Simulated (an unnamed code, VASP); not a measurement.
# One calculation of Al3Cl4, two programs

```
Cl Al
1.0
    -4.24192    4.24192    4.24192
     4.24192   -4.24192    4.24192
     4.24192    4.24192   -4.24192
Cl Al
8 6
Cartesian
  0.7042 0.7042 0.7042
  -1.4168 1.4168 5.6587
  -0.7042 3.5378 0.7042
  5.6587 -1.4168 1.4168
  0.7042 -0.7042 3.5378
  2.8251 2.8251 2.8251
  3.5378 0.7042 -0.7042
  1.4168 5.6587 -1.4168
  3.1814 0.0000 2.1210
  2.1210 3.1814 0.0000
  1.0605 0.0000 6.3629
  6.3629 1.0605 0.0000
  0.0000 2.1210 3.1814
  0.0000 6.3629 1.0605
```

Alike in both runs: task single point; functional r2SCAN; k mesh 6 × 6 × 6; occupations fermi-dirac, width 0.0795 eV; no spin polarisation.

|  | VASP | unnamed code |
| --- | --- | --- |
| version | VASP 6.6.1 | unnamed code |
| potentials or method | VASP PAW PBE potentials, release 64 (Cl, Al) | PAW plane waves |
| plane-wave cutoff (eV) | 550 | 500 |
| valence electrons in the cell | 74 | 74 |

The unnamed code gave:

```
pressure (GPa)                     : 1.8
rms of the force components (eV/Å) : 0.220
```

Problem. Which values does VASP return?

Solution. Pressure (GPa): 1.7; rms of the force components (eV/Å): 0.219.

VASP's potentials were made for PBE, not for r2SCAN. Atom by atom the forces differ by 0.001 eV/Å (rms over components). With one functional, cell and mesh, what is left measures potentials, basis and numerics.
